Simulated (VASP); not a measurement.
# Cu (P6/mmm) in VASP: further runs, part 2 of 3

VASP 6.6.1. Earlier steps stand in the parts before.

**3. Single point, revPBE (12.50 Å³/atom)**

This run uses another cell than the first one, of 12.50 Å³/atom.

File INCAR:

```
SYSTEM = Cu
PREC = Accurate
ENCUT = 520
EDIFF = 1E-6
ISMEAR = -1
SIGMA = 0.1
LREAL = .FALSE.
LASPH = .TRUE.
NELM = 100
ALGO = Normal
ISIF = 2
LWAVE = .FALSE.
LCHARG = .TRUE.
GGA = RE
LELF = .TRUE.
LVHAR = .TRUE.
NBANDS = 24
```

File KPOINTS:

```
regular mesh
0
G
  12 12 16
  0 0 0
```

File POSCAR:

```
Cu
1.0
    4.1617684997      0.0000000000      0.0000000000
   -2.0808842499      3.6041972454      0.0000000000
    0.0000000000      0.0000000000      2.5001421832
Cu
3
Direct
    0.0000000000      1.0000000000      1.0000000000
    0.3333333333      0.6666666667      0.5000000000
    0.6666666667      0.3333333333      0.5000000000
```

Potentials or basis: VASP PAW PBE potentials, release 64 (Cu).

Launch:

```bash
> cat potpaw_PBE.64/Cu/POTCAR > POTCAR
> mpirun -np 1 vasp_std > vasp.out
```

OUTCAR:

```text
SYSTEM = Cu
   PREC = Accurate
   ENCUT = 520
   EDIFF = 1E-6
   ISMEAR = -1
   LREAL = .FALSE.
   LASPH = .TRUE.
   NELM = 100
   ISIF = 2
   GGA = RE

 ion  position               nearest neighbor table
   1  0.000  0.000  0.000-   2 2.71   3 2.71   2 2.71   3 2.71   3 2.71   3 2.71   2 2.71   2 2.71
                             3 2.71   3 2.71   2 2.71   2 2.71
   2  0.333  0.667  0.500-   3 2.40   3 2.40   3 2.40   1 2.71   1 2.71   1 2.71   1 2.71   1 2.71
                             1 2.71
   3  0.667  0.333  0.500-   2 2.40   2 2.40   2 2.40   1 2.71   1 2.71   1 2.71   1 2.71   1 2.71
                             1 2.71

  LATTYP: Found a hexagonal cell.
 ALAT       =     4.1617684997
 C/A-ratio  =     0.6007403303

  Lattice vectors:

 A1 = (   4.1617684997,   0.0000000000,   0.0000000000)
 A2 = (  -2.0808842499,   3.6041972454,   0.0000000000)
 A3 = (   0.0000000000,   0.0000000000,   2.5001421832)

Analysis of symmetry for initial positions (statically):
=====================================================================
 Subroutine PRICEL returns:
 Original cell was already a primitive cell.

 Routine SETGRP: Setting up the symmetry group for a
 hexagonal supercell.
[... 168 lines left out ...]

 E-fermi :   7.0315     XC(G=0): -12.2914

 val. band max:        7.0169383852   @ k =   0.2500   0.0833   0.1250
 cond. band min:       7.0333119142   @ k =   0.2500   0.1667   0.1250
 fundamental gap:      0.0163735289
 Fermi energy:         7.0314600085

 k-point     1 :       0.0000    0.0000    0.0000
  band No.  band energies     occupation
      1      -1.8968      2.00000
      2       2.7500      2.00000
      3       3.5913      2.00000
      4       3.5913      2.00000
      5       3.6335      2.00000
      6       3.6481      2.00000
[... 637 lines left out ...]
     23      22.0290      0.00000
     24      24.1504      0.00000

 [... further k-points ...]

------------------------ aborting loop because EDIFF is reached ----------------------------------------

  FORCE on cell =-STRESS in cart. coord.  units (eV):
  Direction    XX          YY          ZZ          XY          YZ          ZX
  --------------------------------------------------------------------------------------
  -------------------------------------------------------------------------------------
  Total        0.2202747      0.2202747      0.1050550     -0.0000000     -0.0000000      0.0000000
  in kB        9.4107440      9.4107440      4.4882396     -0.0000000     -0.0000000      0.0000000
  external PRESSURE =       7.7699092 kB  Pullay stress =       0.0000000 kB

 VOLUME and BASIS-vectors are now :
 -----------------------------------------------------------------------------
  energy-cutoff  :      520.00
  volume of cell :       37.50
      direct lattice vectors                 reciprocal lattice vectors
     4.161768500  0.000000000  0.000000000     0.240282466  0.138727147  0.000000000
    -2.080884250  3.604197245  0.000000000     0.000000000  0.277454293  0.000000000
     0.000000000  0.000000000  2.500142183     0.000000000  0.000000000  0.399977252

 POSITION                                       TOTAL-FORCE (eV/Angst)
 -----------------------------------------------------------------------------------
      0.00000      0.00000      0.00000         0.000000     -0.000000      0.000000
     -0.00000      2.40280      1.25007        -0.000000      0.000000      0.000000
      2.08088      1.20140      1.25007         0.000000      0.000000      0.000000
 -----------------------------------------------------------------------------------
    total drift:                               -0.000000      0.000000      0.000000

  FREE ENERGIE OF THE ION-ELECTRON SYSTEM (eV)
  ---------------------------------------------------
  free  energy   TOTEN  =        -9.8492123515 eV

  energy  without entropy=       -9.8176331311  energy(sigma->0) =       -9.83342274
```

OSZICAR:

```text
N       E                     dE             d eps       ncg     rms          rms(c)
DAV:   1     0.222160678722E+03    0.22216E+03   -0.14829E+04  8824   0.238E+03
DAV:   2     0.332508119667E+01   -0.21884E+03   -0.20714E+03  8216   0.343E+02
DAV:   3    -0.119912770364E+02   -0.15316E+02   -0.14125E+02  9720   0.131E+02
DAV:   4    -0.122201532790E+02   -0.22888E+00   -0.22875E+00  9744   0.198E+01
DAV:   5    -0.122231245211E+02   -0.29712E-02   -0.29712E-02 11344   0.198E+00    0.125E+01
DAV:   6    -0.108954323926E+02    0.13277E+01   -0.18557E+01  8880   0.104E+02    0.676E+00
DAV:   7    -0.987114370441E+01    0.10243E+01   -0.37983E+00  9848   0.495E+01    0.940E-01
DAV:   8    -0.986859823341E+01    0.25455E-02   -0.15659E-01 11208   0.159E+01    0.945E-01
DAV:   9    -0.985360429196E+01    0.14994E-01   -0.25850E-02 12248   0.805E+00    0.519E-01
DAV:  10    -0.984921292313E+01    0.43914E-02   -0.10839E-02 10768   0.214E+00    0.594E-02
DAV:  11    -0.984920961226E+01    0.33109E-05   -0.57412E-04 11944   0.447E-01    0.207E-02
DAV:  12    -0.984921170267E+01   -0.20904E-05   -0.74706E-05 10944   0.186E-01    0.857E-03
DAV:  13    -0.984921235153E+01   -0.64886E-06   -0.59119E-06  8592   0.604E-02
   1 F= -.98492124E+01 E0= -.98334227E+01  d E =-.315792E-01
```

It took 80 s on 1 thread of AMD EPYC 9R14 (Zen 4), shared host; peak memory 0.2 GiB.

What came out:

```
Free energy            : -9.8492 eV
Pressure               : 0.8 GPa
Band gap on the k mesh : zero (an odd number of electrons rules out a gap without spin polarisation)
```

Stress tensor (GPa, compression positive):
```
0.94 0.00 0.00
0.00 0.94 0.00
0.00 0.00 0.45
```

Levels at points of the mesh, in eV from the Fermi level:
```tsv
k point	band 12	band 13	band 14	band 15	band 16	band 17	band 18	band 19	band 20	band 21
(0.00, 0.00, 0.00)	-2.30	-2.25	-2.25	-1.54	-1.54	4.40	4.40	4.42	4.42	5.86
(0.50, 0.00, 0.00)	-1.87	-1.75	-1.74	-1.72	-1.60	-1.51	-0.55	3.93	13.24	13.25
(0.00, 0.00, 0.50)	-1.81	-1.67	-1.67	-1.27	-0.31	0.27	8.05	8.36	8.36	9.59
(0.50, 0.00, 0.50)	-1.87	-1.77	-1.55	-1.40	0.62	0.77	3.34	3.47	6.62	7.39
```

Caveat: the PAW data sets were made with another functional, which shifts forces and pressure a little.

**4. Single point, revPBE (13.00 Å³/atom)**

This run uses another cell than the first one, of 13.00 Å³/atom.

File INCAR:

```
ALGO = Normal ; EDIFF = 1E-7
ENCUT = 520 ; GGA = RE
ISIF = 2 ; ISMEAR = -1
LASPH = T ; LCHARG = F
LREAL = F ; LWAVE = F
NBANDS = 24 ; NELM = 80
PREC = Accurate ; SIGMA = 0.1
```

File KPOINTS:

```
k-points
0
Gamma
  12 12 16
```

File POSCAR:

```
Cu
1.0
    4.2165348920      0.0000000000      0.0000000000
   -2.1082674460      3.6516263324      0.0000000000
    0.0000000000      0.0000000000      2.5330425638
Cu
3
Direct
    0.0000000000      1.0000000000      1.0000000000
    0.3333333333      0.6666666667      0.5000000000
    0.6666666667      0.3333333333      0.5000000000
```

Potentials or basis: VASP PAW PBE potentials, release 64 (Cu).

Launch:

```bash
> cat potpaw_PBE.64/Cu/POTCAR > POTCAR
> mpirun -np 1 vasp_std > vasp.out
```

OUTCAR:

```text
EDIFF = 1E-7
   ENCUT = 520
   GGA = RE
   ISIF = 2
   ISMEAR = -1
   LASPH = T
   LREAL = F
   NELM = 80
   PREC = Accurate

 ion  position               nearest neighbor table
   1  0.000  0.000  0.000-   2 2.74   3 2.74   2 2.74   3 2.74   2 2.74   2 2.74   3 2.74   3 2.74
                             3 2.74   3 2.74   2 2.74   2 2.74
   2  0.333  0.667  0.500-   3 2.43   3 2.43   3 2.43   1 2.74   1 2.74   1 2.74   1 2.74   1 2.74
                             1 2.74
   3  0.667  0.333  0.500-   2 2.43   2 2.43   2 2.43   1 2.74   1 2.74   1 2.74   1 2.74   1 2.74
                             1 2.74

  LATTYP: Found a hexagonal cell.
 ALAT       =     4.2165348920
 C/A-ratio  =     0.6007403303

  Lattice vectors:

 A1 = (   4.2165348920,   0.0000000000,   0.0000000000)
 A2 = (  -2.1082674460,   3.6516263324,   0.0000000000)
 A3 = (   0.0000000000,   0.0000000000,   2.5330425638)

Analysis of symmetry for initial positions (statically):
=====================================================================
 Subroutine PRICEL returns:
 Original cell was already a primitive cell.

 Routine SETGRP: Setting up the symmetry group for a
 hexagonal supercell.

 Subroutine GETGRP returns: Found 24 space group operations
 (whereof 24 operations were pure point group operations)
 out of a pool of 24 trial point group operations.

The static configuration has the point symmetry D_6h.

Analysis of symmetry for dynamics (positions and initial velocities):
=====================================================================
 Subroutine PRICEL returns:
 Original cell was already a primitive cell.

 Routine SETGRP: Setting up the symmetry group for a
 hexagonal supercell.

 Subroutine GETGRP returns: Found 24 space group operations
 (whereof 24 operations were pure point group operations)
 out of a pool of 24 trial point group operations.

The dynamic configuration has the point symmetry D_6h.

 Subroutine INISYM returns: Found 24 space group operations
 (whereof 24 operations are pure point group operations),
 and found     1 'primitive' translations

----------------------------------------------------------------------------------------

                                     Primitive cell

  volume of cell :      39.0018

  direct lattice vectors                    reciprocal lattice vectors
     4.216534892  0.000000000  0.000000000     0.237161562  0.136925291  0.000000000
    -2.108267446  3.651626332  0.000000000     0.000000000  0.273850583  0.000000000
     0.000000000  0.000000000  2.533042564     0.000000000  0.000000000  0.394782154

  length of vectors
     4.216534892  4.216534892  2.533042564     0.273850583  0.273850583  0.394782154

  position of ions in fractional coordinates (direct lattice)
     0.000000000  0.000000000  0.000000000
     0.333333333  0.666666667  0.500000000
     0.666666667  0.333333333  0.500000000

  ion indices of the primitive-cell ions
   primitive index   ion index
                 1           1
                 2           2
                 3           3

----------------------------------------------------------------------------------------

 KPOINTS: k-points

Automatic generation of k-mesh.
 Grid dimensions read from file:
 generate k-points for:   12   12   16

 Generating k-lattice:

  Cartesian coordinates                     Fractional coordinates (reciprocal lattice)
     0.019763463  0.011410441  0.000000000     0.083333333 -0.000000000  0.000000000
     0.000000000  0.022820882  0.000000000     0.000000000  0.083333333  0.000000000
     0.000000000  0.000000000  0.024673885     0.000000000  0.000000000  0.062500000

  Length of vectors
     0.022820882  0.022820882  0.024673885

  Shift w.r.t. Gamma in fractional coordinates (k-lattice)
     0.000000000  0.000000000  0.000000000

 Subroutine IBZKPT returns following result:
 ===========================================

 Found    171 irreducible k-points:

 Following reciprocal coordinates:
            Coordinates               Weight
  0.000000  0.000000  0.000000      1.000000
  0.083333  0.000000  0.000000      6.000000
  0.166667  0.000000  0.000000      6.000000
  0.250000  0.000000  0.000000      6.000000
  0.333333  0.000000  0.000000      6.000000
  0.416667  0.000000  0.000000      6.000000
[... 16 lines left out ...]
  0.250000  0.000000  0.062500     12.000000
  0.333333  0.000000  0.062500     12.000000
 [... further k-points ...]
   k-points           NKPTS =    171   k-points in BZ     NKDIM =    171   number of bands    NBANDS=     24
   number of dos      NEDOS =    301   number of ions     NIONS =      3
   total plane-waves  NPLWV =  20480
   dimension x,y,z NGX =    32 NGY =   32 NGZ =   20
   dimension x,y,z NGXF=    64 NGYF=   64 NGZF=   40
   ions per type =               3
   NGX,Y,Z   is equivalent  to a cutoff of  12.62, 12.62, 13.13 a.u.
   NGXF,Y,Z  is equivalent  to a cutoff of  25.23, 25.23, 26.25 a.u.
 SYSTEM =  unknown system
   PREC   = accura    normal or accurate (medium, high low for compatibility)
   ISTART =      0    job   : 0-new  1-cont  2-samecut
   ICHARG =      2    charge: 1-file 2-atom 10-const
   ISPIN  =      1    spin polarized calculation?
   LNONCOLLINEAR =      F non collinear calculations
   LSORBIT =      F    spin-orbit coupling
   LASPH  =      T    aspherical Exc in radial PAW
   ENCUT  =  520.0 eV  38.22 Ry    6.18 a.u.   7.84  7.84  4.71*2*pi/ulx,y,z
   NELM   =     80;   NELMIN=  2; NELMDL= -5     # of ELM steps
   EDIFF  = 0.1E-06   stopping-criterion for ELM
   LREAL  =      F    real-space projection
   EDIFFG = 0.1E-05   stopping-criterion for IOM
   NSW    =      0    number of steps for IOM
   IBRION =     -1    ionic relax: 0-MD 1-quasi-New 2-CG
   NFREE  =      0    steps in history (QN), initial steepest desc. (CG)
   ISIF   =      2    stress and relaxation
   ISYM   =      2    0-nonsym 1-usesym 2-fastsym
   POTIM  = 0.5000    time-step for ionic-motion
   TEBEG  =    0.0;   TEEND  =   0.0 temperature during run
   PSTRESS=    0.0 pullay stress
   NELECT =      33.0000    total number of electrons
   NUPDOWN=      -1.0000    fix difference up-down
   EMIN   =  10.00;   EMAX   =-10.00  energy-range for DOS
   EFERMI =   0.00;   METHOD = LEGACY
   ISMEAR =    -1;   SIGMA  =   0.10  broadening in eV -4-tet -1-fermi 0-gaus
   EFERMI_NEDOS =   21; number of points for ismear=-14 and -15
   IALGO  =     38    algorithm
   IMIX   =      4    mixing-type and parameters
     AMIX     =   0.40;   BMIX     =  1.00
     AMIX_MAG =   1.60;   BMIX_MAG =  1.00
  volume/ion in A,a.u.               =      13.00        87.73
  Fermi-wavevector in a.u.,A,eV,Ry     =   1.548405  2.926062 32.620769  2.397559
  Thomas-Fermi vector in A             =   2.653360
   LORBIT       =      0    0 simple, 1 ext, 2 COOP (PROOUT), +10 PAW based schemes
   GGA     = RE    functional components
   LHFCALC =     F    Hartree Fock is set to
   AEXX    =    0.0000 exact exchange contribution
   IVDW    =     0    specifies the selected vdW correction
   LEPSILON=     F    determine dielectric tensor
   LRPA    =     F    only Hartree local field effects (RPA)
 non-spin polarized calculation
  energy-cutoff  :      520.00
  volume of cell :       39.00
 maximum number of plane-waves:      1070
 NGX is ok and might be reduce to    32

 number of electron      32.9999987 magnetization

 Free energy of the ion-electron system (eV)
  ---------------------------------------------------
  ext. energy  EPLUGINS =         0.00000000
  ---------------------------------------------------
  free energy    TOTEN  =        -9.83397783 eV

  energy without entropy =       -9.80191416  energy(sigma->0) =       -9.81794600

 E-fermi :   6.5854     XC(G=0): -12.0691

 val. band max:        6.5838857537   @ k =   0.2500   0.1667   0.1250
 cond. band min:       6.6233733632   @ k =   0.3333   0.0833   0.0625
 fundamental gap:      0.0394876094
 Fermi energy:         6.5854498080

 k-point     1 :       0.0000    0.0000    0.0000
  band No.  band energies     occupation
      1      -2.0622      2.00000
      2       2.4921      2.00000
      3       3.2930      2.00000
      4       3.2930      2.00000
      5       3.3195      2.00000
      6       3.3491      2.00000
[... 16 lines left out ...]
     23      20.8661      0.00000
     24      25.8588      0.00000
[... 598 lines left out ...]
      2       2.1112      2.00000
      3       2.3148      2.00000
      4       3.0021      2.00000
      5       3.1648      2.00000
      6       3.4115      2.00000
[... 16 lines left out ...]
     23      21.2063      0.00000
     24      23.3375      0.00000

 [... further k-points ...]
[... 5 lines left out ...]
  --------------------------------------------------------------------------------------
  -------------------------------------------------------------------------------------
  Total       -0.9050283     -0.9050283     -0.9895314      0.0000000      0.0000000      0.0000000
  in kB      -37.1781905    -37.1781905    -40.6495420      0.0000000      0.0000000      0.0000000
  external PRESSURE =     -38.3353077 kB  Pullay stress =       0.0000000 kB

 VOLUME and BASIS-vectors are now :
 -----------------------------------------------------------------------------
  energy-cutoff  :      520.00
  volume of cell :       39.00
      direct lattice vectors                 reciprocal lattice vectors
     4.216534892  0.000000000  0.000000000     0.237161562  0.136925291  0.000000000
    -2.108267446  3.651626332  0.000000000     0.000000000  0.273850583  0.000000000
     0.000000000  0.000000000  2.533042564     0.000000000  0.000000000  0.394782154

 POSITION                                       TOTAL-FORCE (eV/Angst)
 -----------------------------------------------------------------------------------
      0.00000      0.00000      0.00000        -0.000000      0.000000      0.000000
     -0.00000      2.43442      1.26652         0.000000     -0.000000      0.000000
      2.10827      1.21721      1.26652        -0.000000      0.000000      0.000000
 -----------------------------------------------------------------------------------
    total drift:                               -0.000000      0.000000      0.000000

  FREE ENERGIE OF THE ION-ELECTRON SYSTEM (eV)
  ---------------------------------------------------
  free  energy   TOTEN  =        -9.8339778332 eV

  energy  without entropy=       -9.8019141594  energy(sigma->0) =       -9.81794600
```

OSZICAR:

```text
N       E                     dE             d eps       ncg     rms          rms(c)
DAV:   1     0.223930405492E+03    0.22393E+03   -0.14813E+04  8744   0.235E+03
DAV:   2     0.353012097578E+01   -0.22040E+03   -0.20884E+03  8216   0.343E+02
DAV:   3    -0.119080340587E+02   -0.15438E+02   -0.14186E+02  9776   0.131E+02
DAV:   4    -0.121403898475E+02   -0.23236E+00   -0.23222E+00  9632   0.199E+01
DAV:   5    -0.121433360685E+02   -0.29462E-02   -0.29462E-02 11544   0.193E+00    0.124E+01
DAV:   6    -0.109516179900E+02    0.11917E+01   -0.19064E+01  8928   0.104E+02    0.707E+00
DAV:   7    -0.985247375531E+01    0.10991E+01   -0.40120E+00  9784   0.496E+01    0.860E-01
DAV:   8    -0.985205054939E+01    0.42321E-03   -0.15597E-01 11280   0.157E+01    0.945E-01
DAV:   9    -0.983894198358E+01    0.13109E-01   -0.26787E-02 11808   0.854E+00    0.549E-01
DAV:  10    -0.983400919233E+01    0.49328E-02   -0.11890E-02 10768   0.223E+00    0.717E-02
DAV:  11    -0.983397538404E+01    0.33808E-04   -0.68174E-04 12208   0.520E-01    0.208E-02
DAV:  12    -0.983397930966E+01   -0.39256E-05   -0.84849E-05 11168   0.202E-01    0.884E-03
DAV:  13    -0.983398000161E+01   -0.69195E-06   -0.65759E-06 11176   0.692E-02    0.629E-03
DAV:  14    -0.983397808184E+01    0.19198E-05   -0.15279E-06 10576   0.258E-02    0.415E-04
DAV:  15    -0.983397779572E+01    0.28612E-06   -0.62964E-08  6088   0.530E-03    0.411E-04
DAV:  16    -0.983397783319E+01   -0.37470E-07   -0.17839E-08  5744   0.254E-03
   1 F= -.98339778E+01 E0= -.98179460E+01  d E =-.320637E-01
```

Run time: 1.8 min. Hardware: 1 thread of AMD EPYC 9R14 (Zen 4), shared host; peak memory 0.2 GiB.

What came out:

| Quantity | Value |
| --- | --- |
| Free energy | -9.8340 eV |
| Pressure | -3.8 GPa |
| Band gap on the k mesh | zero (an odd number of electrons rules out a gap without spin polarisation) |

Stress tensor (GPa, compression positive):
```
-3.72  0.00  0.00
 0.00 -3.72  0.00
 0.00  0.00 -4.06
```

Levels at points of the mesh, in eV from the Fermi level:
```csv
k point,band 13,band 14,band 15,band 16,band 17,band 18,band 19,band 20
"(0.00, 0.00, 0.00)",-2.18,-2.18,-1.51,-1.51,4.31,4.31,4.33,4.33
"(0.50, 0.00, 0.00)",-1.71,-1.70,-1.68,-1.57,-1.48,-0.46,3.74,12.94
"(0.00, 0.00, 0.50)",-1.63,-1.63,-1.25,-0.31,0.23,7.87,8.17,8.17
"(0.50, 0.00, 0.50)",-1.72,-1.52,-1.38,0.61,0.80,3.23,3.30,6.46
```

Caveat: the cell stands under tension; the PAW data sets were made with another functional, which shifts forces and pressure a little.

(Part 2 of 3 ends here.)

The gap in the log of VASP goes by the Fermi energy; the results here count the filled bands.